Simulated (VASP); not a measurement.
# Sc3NbO2 (P-3m1) in VASP: notebook

Runs on Sc3NbO2. Level: PBE. Tasks: single point, relaxation of shape and atoms at fixed volume.

All numbers are computed with VASP 6.6.1; they aren't measurements. Logs are shortened: lines on timing, memory, paths and dates and some standing lists are left out, and cuts for length are marked.

**1. The cell of the first run**

Symmetry: P-3m1, No. 164, trigonal system. Conventional cell: a = 4.213 Å, b = 4.213 Å, c = 6.654 Å, α = 90.00°, β = 90.00°, γ = 120.00°. Sc (site symmetry 3m) has 4 O at 2.53 to 2.67 Å and 6 Sc at 2.63 to 3.14 Å and 3 Nb at 3.37 Å within 3.4 Å. Sc (site symmetry -3m) has 6 Sc at 2.63 Å and 6 O at 2.96 Å and 2 Nb at 3.33 Å within 3.5 Å. Within 3.9 Å of Nb (site symmetry -3m) lie 6 O at 2.94 Å and 8 Sc at 3.33 to 3.37 Å. O (site symmetry 3m) has 7 Sc at 2.53 to 2.96 Å and 3 Nb at 2.94 Å within 3.3 Å.

The cell was generated, and may not be a known phase.

**2. Single point, PBE, collinear spin**

INCAR

```
PREC = Accurate
ENCUT = 520
EDIFF = 1E-6
ISMEAR = 0
SIGMA = 0.1
LREAL = F
LASPH = T
NELM = 150
ALGO = Normal
ISIF = 2
LWAVE = F
LCHARG = T
ISPIN = 2
MAGMOM = 0.29 0.29 0.76 -0.56 -0.01 -0.01
LORBIT = 11
LMAXMIX = 4
GGA = PE
LELF = T
LVHAR = T
NBANDS = 42
```

KPOINTS

```
Automatic mesh
0
Gamma
  6 6 4
```

POSCAR

```
Sc3NbO2
1.0
    4.2134038100      0.0000000000      0.0000000000
   -2.1067019000      3.6489147300      0.0000000000
    0.0000000000      0.0000000000      6.6537964900
Sc Nb O
3 1 2
Direct
    0.6666666700      0.3333333300      0.3509370700
    0.3333333300      0.6666666700      0.6490629300
    0.0000000000      0.0000000000      0.5000000000
    0.0000000000      0.0000000000      0.0000000000
    0.6666666700      0.3333333300      0.7525866000
    0.3333333300      0.6666666700      0.2474134000
```

Potentials or basis: VASP PAW PBE potentials, release 64 (Sc_sv, Nb_sv, O).

Launch:

```
$ cat potpaw_PBE.64/Sc_sv/POTCAR potpaw_PBE.64/Nb_sv/POTCAR potpaw_PBE.64/O/POTCAR > POTCAR
$ mpirun -np 1 vasp_std > vasp.out
```

OUTCAR:

```text
PREC = Accurate
   ENCUT = 520
   EDIFF = 1E-6
   ISMEAR = 0
   LREAL = F
   LASPH = T
   NELM = 150
   ISIF = 2
   ISPIN = 2
   LORBIT = 11
   GGA = PE

 ion  position               nearest neighbor table
   1  0.667  0.333  0.351-   6 2.53   6 2.53   6 2.53   3 2.63   3 2.63   3 2.63   5 2.67   2 3.14
                             2 3.14   2 3.14
   2  0.333  0.667  0.649-   5 2.53   5 2.53   5 2.53   3 2.63   3 2.63   3 2.63   6 2.67   1 3.14
                             1 3.14   1 3.14
   3  0.000  0.000  0.500-   1 2.63   2 2.63   2 2.63   1 2.63   1 2.63   2 2.63
   4  0.000  0.000  0.000-
   5  0.667  0.333  0.753-   2 2.53   2 2.53   2 2.53   1 2.67
   6  0.333  0.667  0.247-   1 2.53   1 2.53   1 2.53   2 2.67

  LATTYP: Found a hexagonal cell.
 ALAT       =     4.2134038100
 C/A-ratio  =     1.5791974351

  Lattice vectors:

 A1 = (   4.2134038100,   0.0000000000,   0.0000000000)
 A2 = (  -2.1067019000,   3.6489147300,   0.0000000000)
 A3 = (   0.0000000000,   0.0000000000,   6.6537964900)

Analysis of symmetry for initial positions (statically):
=====================================================================
 Subroutine PRICEL returns:
 Original cell was already a primitive cell.

 Routine SETGRP: Setting up the symmetry group for a
 hexagonal supercell.

 Subroutine GETGRP returns: Found 12 space group operations
 (whereof 12 operations were pure point group operations)
 out of a pool of 24 trial point group operations.

The static configuration has the point symmetry D_3d.

Analysis of symmetry for dynamics (positions and initial velocities):
=====================================================================
 Subroutine PRICEL returns:
 Original cell was already a primitive cell.

 Routine SETGRP: Setting up the symmetry group for a
 hexagonal supercell.

 Subroutine GETGRP returns: Found 12 space group operations
 (whereof 12 operations were pure point group operations)
 out of a pool of 24 trial point group operations.

The dynamic configuration has the point symmetry D_3d.

Analysis of structural, dynamic, and magnetic symmetry:
=====================================================================
 Subroutine PRICEL returns:
 Original cell was already a primitive cell.

 Routine SETGRP: Setting up the symmetry group for a
 hexagonal supercell.

 Subroutine GETGRP returns: Found 12 space group operations
 (whereof 12 operations were pure point group operations)
 out of a pool of 24 trial point group operations.

The overall configuration has the point symmetry D_3d.

 Subroutine INISYM returns: Found 12 space group operations
[... 141 lines left out ...]
   NGX = 15   NGY = 15   NGZ = 25

 number of electron      58.0000008 magnetization       1.0748124

 Free energy of the ion-electron system (eV)
  ---------------------------------------------------
  ext. energy  EPLUGINS =         0.00000000
  ---------------------------------------------------
  free energy    TOTEN  =       -37.64005084 eV

  energy without entropy =      -37.60635402  energy(sigma->0) =      -37.62320243

 E-fermi :   5.6815     XC(G=0): -10.6804

 val. band max:        5.6806292637   @ k =   0.3333  -0.0000   0.0000
 cond. band min:       5.6837531925   @ k =   0.3333  -0.0000   0.5000
 fundamental gap:      0.0031239288
 Fermi energy:         5.6814620246

 spin component 1

 k-point     1 :       0.0000    0.0000    0.0000
  band No.  band energies     occupation
      1     -49.7379      1.00000
      2     -43.8827      1.00000
      3     -43.7114      1.00000
      4     -43.2462      1.00000
      5     -25.7714      1.00000
      6     -25.7714      1.00000
[... 1045 lines left out ...]
     40       8.4010      0.00000
     41       8.4887      0.00000
 Fermi energy:         5.6814620246

 spin component 2

 k-point     1 :       0.0000    0.0000    0.0000
  band No.  band energies     occupation
      1     -50.0662      1.00000
      2     -43.5836      1.00000
      3     -43.4623      1.00000
      4     -42.6943      1.00000
      5     -26.1470      1.00000
      6     -26.1470      1.00000
[... 1045 lines left out ...]
     40       8.5572      0.00000
     41       8.8288      0.00000
 [bands above 41 left out]

------------------------ aborting loop because EDIFF is reached ----------------------------------------

  FORCE on cell =-STRESS in cart. coord.  units (eV):
  Direction    XX          YY          ZZ          XY          YZ          ZX
  --------------------------------------------------------------------------------------
  -------------------------------------------------------------------------------------
  Total       -1.2568363     -1.2568363     -8.8203162     -0.0000000      0.0000000     -0.0000000
  in kB      -19.6844371    -19.6844370   -138.1428535     -0.0000000      0.0000000     -0.0000000
  external PRESSURE =     -59.1705759 kB  Pullay stress =       0.0000000 kB

 VOLUME and BASIS-vectors are now :
 -----------------------------------------------------------------------------
  energy-cutoff  :      520.00
  volume of cell :      102.30
      direct lattice vectors                 reciprocal lattice vectors
     4.213403810  0.000000000  0.000000000     0.237337802  0.137027044  0.000000000
    -2.106701900  3.648914730  0.000000000     0.000000000  0.274054088  0.000000000
     0.000000000  0.000000000  6.653796490     0.000000000  0.000000000  0.150290139

 POSITION                                       TOTAL-FORCE (eV/Angst)
 -----------------------------------------------------------------------------------
      2.10670      1.21630      2.33506        -0.000000      0.000000     -3.085643
     -0.00000      2.43261      4.31873        -0.000000      0.000000      3.085643
      0.00000      0.00000      3.32690         0.000000      0.000000      0.000000
      0.00000      0.00000      0.00000         0.000000      0.000000      0.000000
      2.10670      1.21630      5.00756         0.000000      0.000000     -1.221319
     -0.00000      2.43261      1.64624        -0.000000     -0.000000      1.221319
 -----------------------------------------------------------------------------------
    total drift:                               -0.000000      0.000000     -0.000000

  FREE ENERGIE OF THE ION-ELECTRON SYSTEM (eV)
  ---------------------------------------------------
  free  energy   TOTEN  =       -37.6400508350 eV

  energy  without entropy=      -37.6063540217  energy(sigma->0) =      -37.62320243

 total charge

# of ion       s       p       d       tot
------------------------------------------
    1        2.226   6.108   1.282   9.616
    2        2.226   6.108   1.282   9.616
    3        2.344   6.032   1.609   9.985
    4        2.139   5.900   2.420  10.459
    5        1.593   3.206   0.000   4.799
    6        1.593   3.206   0.000   4.799
--------------------------------------------------
tot         12.120  30.560   6.593  49.273

 magnetization (x)

# of ion       s       p       d       tot
------------------------------------------
    1        0.024   0.033   0.292   0.350
    2        0.024   0.033   0.292   0.350
    3        0.066   0.011   0.791   0.868
    4       -0.010  -0.002  -0.486  -0.498
    5        0.001  -0.014   0.000  -0.014
    6        0.001  -0.014   0.000  -0.014
--------------------------------------------------
tot          0.107   0.046   0.890   1.043
```

OSZICAR:

```text
N       E                     dE             d eps       ncg     rms          rms(c)
DAV:   1     0.102038122497E+04    0.10204E+04   -0.26629E+04  4032   0.150E+03
DAV:   2     0.713870299523E+02   -0.94899E+03   -0.92723E+03  4408   0.577E+02
[... 14 lines left out ...]
DAV:  17    -0.376393203592E+02   -0.74503E-03   -0.60992E-03  5974   0.173E-01    0.587E-02
DAV:  18    -0.376397161192E+02   -0.39576E-03   -0.26925E-03  6680   0.138E-01    0.394E-02
DAV:  19    -0.376399769511E+02   -0.26083E-03   -0.31220E-03  6230   0.129E-01    0.210E-02
DAV:  20    -0.376400429397E+02   -0.65989E-04   -0.84681E-04  7248   0.792E-02    0.122E-02
DAV:  21    -0.376400509778E+02   -0.80381E-05   -0.12212E-04  6160   0.334E-02    0.575E-03
DAV:  22    -0.376400508350E+02    0.14271E-06   -0.72487E-06  5298   0.152E-02
   1 F= -.37640051E+02 E0= -.37623202E+02  d E =-.336968E-01  mag=     1.0743
```

Wall time 5.5 min (1 thread of Intel Xeon 6975P-C (Granite Rapids), shared host); peak memory 0.35 GiB.

What came out:

```
Free energy                                           : -37.6401 eV
Pressure                                              : -5.9 GPa
Largest force                                         : 3.086 eV/Å
Net moment                                            : 1.07 μB per cell
Site moments                                          : Sc +0.35, +0.87 (each value once); Nb -0.50; O -0.01 μB
Valence electrons inside the program's atomic spheres : Sc 9.62, 9.98 (each value once); Nb 10.46; O 4.80
```

Forces in eV/Å, atoms in the order of the input:
```
Sc   0.000  0.000 -3.086
Sc   0.000  0.000  3.086
Sc   0.000  0.000  0.000
Nb   0.000  0.000  0.000
O    0.000  0.000 -1.221
O    0.000  0.000  1.221
```

Caveat: the stress differs along the axes, from -14 to -2 GPa; forces of over 1 eV/Å act on the atoms, so gaps and moduli don't describe the material at rest.

**3. Relaxation of shape and atoms at fixed volume, PBE (12.74 Å³/atom)**

This run uses another cell than the first one, of 12.74 Å³/atom.

INCAR

```
SYSTEM = Sc3NbO2
PREC = Accurate ; ENCUT = 600
EDIFF = 1E-6 ; ISMEAR = 0
SIGMA = 0.1 ; LREAL = .FALSE.
LASPH = .TRUE. ; NELM = 80
ALGO = Normal ; ISIF = 4
LWAVE = .FALSE. ; LCHARG = .FALSE.
GGA = PE ; IBRION = 2
NSW = 50 ; EDIFFG = -0.01
```

KPOINTS

```
Automatic mesh
0
G
  12 12 4
  0 0 0
```

POSCAR

```
Sc3NbO2
1.0
    3.0054151700      0.0000000000      0.0000000000
   -1.5027075850      2.6027658862      0.0000000000
    0.0000000000      0.0000000000      9.7702537491
Sc Nb O
3 1 2
Direct
    0.6666666667      0.3333333333      0.2370214497
    0.3333333333      0.6666666667      0.7629785503
    0.0000000000      0.0000000000      0.5000000000
    0.0000000000      0.0000000000      0.0000000000
    0.6666666667      0.3333333333      0.6258984825
    0.3333333333      0.6666666667      0.3741015175
```

Potentials or basis: VASP PAW PBE potentials, release 64 (Sc_sv, Nb_sv, O).

Launch:

```
$ cat potpaw_PBE.64/Sc_sv/POTCAR potpaw_PBE.64/Nb_sv/POTCAR potpaw_PBE.64/O/POTCAR > POTCAR
$ mpirun -np 1 vasp_std > vasp.out
```

Wall time 9.3 min (1 thread of Intel Xeon 6975P-C (Granite Rapids), shared host); peak memory 0.35 GiB.

It converged, with:

- Free energy: -49.6757 eV
- Energy gained by relaxing: 0.7 meV/atom
- Ionic steps: 4
- Pressure after relaxing: 22.5 GPa
- Largest force after relaxing: 0.006 eV/Å
- Band gap on the k mesh: zero (bands 29 and 30 overlap by 0.77 eV)

Forces on the atoms (eV/Å):
```
Sc   0.000  0.000 -0.002
Sc   0.000  0.000  0.002
Sc   0.000  0.000  0.000
Nb   0.000  0.000  0.000
O    0.000  0.000  0.006
O    0.000  0.000 -0.006
```

Step by step:
| step | energy change (eV) | largest force (eV/Å) | pressure (GPa) | volume (Å³) |
| --- | --- | --- | --- | --- |
| 1 | 0.0000 | 0.1442 | 22.90 | 76.43 |
| 2 | -0.0029 | 0.0791 | 22.74 | 76.43 |
| 3 | -0.0042 | 0.0112 | 22.57 | 76.43 |
| 4 | -0.0042 | 0.0060 | 22.54 | 76.43 |

Final structure:
```cif
data_structure
_symmetry_space_group_name_H-M 'P 1'
_symmetry_Int_Tables_number 1
_cell_length_a 3.0029
_cell_length_b 3.0029
_cell_length_c 9.7864
_cell_angle_alpha 90.000
_cell_angle_beta 90.000
_cell_angle_gamma 120.000
_cell_volume 76.43
loop_
_atom_site_label
_atom_site_type_symbol
_atom_site_fract_x
_atom_site_fract_y
_atom_site_fract_z
_atom_site_occupancy
Sc1 Sc 0.66667 0.33333 0.23545 1
Sc2 Sc 0.33333 0.66667 0.76455 1
Sc3 Sc 0.00000 0.00000 0.50000 1
Nb1 Nb 0.00000 0.00000 0.00000 1
O1 O 0.66667 0.33333 0.62733 1
O2 O 0.33333 0.66667 0.37267 1
```

Levels at points of the mesh, in eV from the Fermi level:
| k point | band 27 | band 28 | band 29 | band 30 | band 31 | band 32 |
| --- | --- | --- | --- | --- | --- | --- |
| (0.00, 0.00, 0.00) | -1.05 | 0.35 | 0.35 | 0.62 | 0.94 | 0.94 |
| (0.50, 0.00, 0.00) | -1.97 | -0.72 | -0.55 | 0.34 | 0.98 | 1.53 |
| (0.00, 0.00, 0.50) | -1.64 | 0.39 | 0.39 | 0.56 | 0.95 | 0.95 |
| (0.50, 0.00, 0.50) | -2.00 | -1.37 | 0.19 | 0.67 | 0.93 | 1.03 |
